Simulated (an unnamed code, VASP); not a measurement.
# MgTlBr3 in VASP and in the unnamed code

```xyz
5
Lattice="5.4985 0.0000 0.0000 0.0000 5.4985 0.0000 0.0000 0.0000 5.1586" Properties=species:S:1:pos:R:3 pbc="T T T"
Tl    0.0000    0.0000    0.0000
Mg    2.7493    2.7493    2.5793
Br    2.7493    2.7493    0.0000
Br    2.7493    0.0000    2.5793
Br    0.0000    2.7493    2.5793
```

Change from the starting cell: epitaxial_xy strain +4.0%.

Alike in both runs: task single point; functional HSE06; k mesh 4 × 4 × 4; no spin polarisation.

```csv
,VASP,unnamed code
version,VASP 6.6.1,unnamed code
potentials or method,"VASP PAW PBE potentials, release 64 (Tl_d, Mg, Br)","plane waves, PAW"
plane-wave cutoff (eV),520,420
occupations,"gaussian, width 0.01 eV",fixed
valence electrons in the cell,36,44
```

```tsv
	VASP	unnamed code	unnamed code less VASP
gap on the k mesh at the Fermi level (eV)	3.74	3.79	+0.050
pressure (GPa)	-1.0	-0.9	+0.10
traceless stress, the component that is largest in VASP (GPa)	1.24	1.25	+0.014
```

VASP's potentials hold 36 valence electrons a cell and the unnamed code's 44, so a difference there can come from the potentials and not from the codes. The unnamed code's warnings: stress exchange threshold loose, stress scf threshold loose.

Neither program's run includes spin-orbit coupling.
